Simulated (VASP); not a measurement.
Wanted: the native input for a VASP 6.6.1 run.

```
Task                   : single point
Functional             : PBE
Dispersion             : D3(BJ)
Potentials or basis    : VASP PAW PBE potentials, release 64 (C, Cl, H)
Cutoff                 : 520 eV
k mesh                 : 6 × 6 × 1
Occupations            : gaussian, width 0.1 eV
Spin                   : no spin polarisation
Dipole correction      : yes
Further INCAR settings : ALGO = Normal; EDIFF = 1e-06; NBANDS = 31; NELMDL = -8
```

The structure of HC8Cl lies in POSCAR:

```
HC8Cl
1.0
    4.9314011751      0.0000000000      0.0000000000
   -2.4657005876      4.2707186939      0.0000000000
    0.0000000000      0.0000000000     18.0000000000
C Cl H
8 1 1
Direct
    0.1666666667      0.3333333333      0.2222222222
    0.1666666667      0.8333333333      0.2222222222
    0.6666666667      0.3333333333      0.2222222222
    0.6666666667      0.8333333333      0.2222222222
    0.3333333333      0.1666666667      0.2222222222
    0.3333333333      0.6666666667      0.2222222222
    0.8333333333      0.1666666667      0.2222222222
    0.8333333333      0.6666666667      0.2222222222
   -0.0626799145      0.3333333333      0.3022222222
    0.3960132479      0.3333333333      0.3022222222
```

One way to write it, as run:

INCAR

```
SYSTEM = HC8Cl
PREC     = Accurate       ! precision mode
ENCUT    = 520            ! plane-wave cutoff, eV
EDIFF    = 1E-6           ! SCF threshold, eV
ISMEAR   = 0              ! smearing method
SIGMA    = 0.1            ! smearing width, eV
LREAL    = .False.        ! projectors in reciprocal space
LASPH    = .True.         ! aspherical terms in the spheres
NELM     = 120            ! most SCF steps
ALGO     = Normal         ! electronic algorithm
ISIF     = 2              ! what is computed and relaxed
LWAVE    = .False.        ! write WAVECAR
LCHARG   = .False.        ! write CHGCAR
LDIPOL   = .True.       
IDIPOL   = 3            
DIPOL    = 0.5 0.5 0.238
GGA      = PE             ! functional
IVDW     = 12             ! dispersion correction
NBANDS   = 31             ! bands
GGA_COMPAT= .False.      
NELMDL   = -8
```

KPOINTS

```
regular mesh
0
Gamma
  6 6 1
  0 0 0
```

Potentials or basis: VASP PAW PBE potentials, release 64 (C, Cl, H).

Launch:

```console
$ cat potpaw_PBE.64/C/POTCAR potpaw_PBE.64/Cl/POTCAR potpaw_PBE.64/H/POTCAR > POTCAR
$ mpirun -np 1 vasp_std > vasp.out
```

It gave:

| Property | Result |
| --- | --- |
| Largest force | 16.800 eV/Å |
| Band gap on the k mesh | 0.07 eV (least direct gap 0.35 eV) |
| Dispersion energy per atom | -0.097 eV |

It took 16 min on 1 thread of Intel Xeon 8259CL, on a shared host, peak memory 0.61 GiB.
